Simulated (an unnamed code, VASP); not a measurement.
## HfTe5Mo in VASP and in the unnamed code

```xyz
7
Lattice="0.0000 5.0506 5.0506 5.0506 0.0000 5.0506 5.0506 5.0506 0.0000" Properties=species:S:1:pos:R:3 pbc="T T T"
Hf    7.5759    7.5759    7.5759
Te    9.1839    9.1839    9.1839
Te    5.9678    5.9678    9.1839
Te    5.9678    9.1839    5.9678
Te    9.1839    5.9678    5.9678
Te    5.0506    5.0506    5.0506
Mo    2.5253    2.5253    2.5253
```

Alike in both runs: task relaxation of cell and atoms; functional PBE; k mesh 3 × 3 × 3; occupations gaussian, width 0.2 eV; no spin polarisation.

|  | VASP | unnamed code |
| --- | --- | --- |
| version | VASP 6.6.1 | unnamed code |
| potentials or method | VASP PAW PBE potentials, release 64 (Hf_pv, Te, Mo_sv) | scalar-relativistic, plane waves, PAW |
| plane-wave cutoff (eV) | 500 | 420 |
| valence electrons in the cell | 54 | 120 |

|  | VASP | unnamed code | unnamed code less VASP |
| --- | --- | --- | --- |
| gap on the k mesh at the Fermi level, each at its own relaxed structure (eV) | none | none | - |
| relaxed volume (Å³/atom) | 41.97 | 40.77 | -1.197 |
| relaxed length of the cell vector where the two differ most in proportion (Å) | 7.462 | 7.390 | -0.0716 |

A gap of «none» marks a metal or a gap that the smearing closes. VASP's potentials hold 54 valence electrons a cell and the unnamed code's 120, so a difference there can come from the potentials and not from the codes.

Neither program's run includes spin-orbit coupling.

Time and hardware:

|  | VASP | unnamed code |
| --- | --- | --- |
| wall time | not given | 41 s |
| run on | 1 core | 1 thread |
| processor | AMD EPYC 7R43 (Zen 3) | Intel Xeon Platinum 8259CL (Skylake/Cascade Lake) |
| launch command | `mpirun -np 1 vasp_std > vasp.out` | `dft run input.yaml --threads 1 --pin off --max-ram 2560MiB --backend cpu --events-out ev --progress --plain --runs-dir out` |

Each run was timed once on a host shared with other jobs, which can slow it. The unnamed code's time covers its whole relaxation, of 5 steps. The unnamed code was a development build.
